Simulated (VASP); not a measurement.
## HfO2: single point with LDA

The system is HfO2.

```
Hf O
1.0
     4.79808   -0.03950   -0.08158
    -0.03950    4.69900   -0.28639
    -0.05427   -0.19052    3.10083
Hf O
2 4
Direct
  0.99515 0.00444 0.01055
  0.49351 0.50429 0.49813
  0.19222 0.81423 0.49670
  0.30350 0.29820 0.99555
  0.69816 0.69593 0.98136
  0.81746 0.18291 0.51771
```

This cell differs from its parent crystal: atoms moved at random and the cell strained at random.

```json
{
 "Program": "VASP 6.6.1",
 "Task": "single point",
 "Functional": "LDA",
 "Potentials or basis": "VASP PAW LDA potentials, release 64 (Hf_pv, O)",
 "Cutoff": "600 eV",
 "k mesh": "6 × 6 × 8",
 "Occupations": "gaussian, width 0.05 eV",
 "Spin": "no spin polarisation",
 "Dipole correction": "no",
 "Further INCAR settings": "ALGO = Normal; EDIFF = 1e-06; NBANDS = 31"
}
```

The pressure is 17.3 GPa, the largest force is 3.154 eV/Å and the band gap on the k mesh is 3.69 eV (least direct gap 3.81 eV).

Forces in eV/Å, atoms in the order of the input:
```
Hf   0.621 -0.567 -0.438
Hf  -0.398 -0.240 -0.341
O    1.401 -1.644 -0.642
O    0.278  0.256 -1.996
O    0.320  0.077  2.694
O   -2.223  2.117  0.723
```

Stress tensor (GPa, compression positive):
```
11.92  7.23  9.16
 7.23 12.94 21.76
 9.16 21.76 27.02
```

Levels at points of the mesh, in eV from the valence-band top:
```tsv
k point	band 18	band 19	band 20	band 21	band 22	band 23	band 24	band 25	band 26	band 27
(0.00, 0.00, 0.00)	-1.56	-0.87	-0.51	-0.24	0.00	3.81	4.39	5.46	5.64	5.85
(0.50, 0.00, 0.00)	-2.63	-1.45	-1.22	-0.69	-0.52	4.60	5.13	5.89	6.41	6.89
(0.00, 0.50, 0.00)	-2.59	-1.43	-1.18	-0.86	-0.71	4.62	5.18	5.92	6.41	6.67
(0.50, 0.50, 0.00)	-1.82	-1.39	-0.98	-0.66	-0.54	4.10	4.60	5.68	5.83	6.85
(0.00, 0.00, 0.50)	-2.31	-2.16	-1.98	-1.01	-0.68	5.04	5.88	6.25	6.44	6.62
(0.50, 0.00, 0.50)	-1.86	-1.69	-1.40	-1.16	-0.95	3.90	4.30	6.54	6.79	7.39
(0.00, 0.50, 0.50)	-2.04	-1.58	-1.42	-1.25	-0.53	3.69	4.76	6.65	6.77	7.31
(0.50, 0.50, 0.50)	-2.04	-1.43	-1.14	-0.37	-0.27	4.67	5.33	5.96	6.54	6.94
```

Wall time 5.8 min on 1 thread of Oxide Virtual Turin-like Processor (shared host), peak memory 0.37 GiB.

Caveat: the cell differs from its parent crystal (atoms moved at random and the cell strained at random); the stress differs along the axes, from 12 to 27 GPa; spin-orbit coupling is left out, which moves the levels of the heavy elements; forces of over 1 eV/Å act on the atoms, so gaps and moduli don't describe the material at rest. A k mesh can miss the band edges.
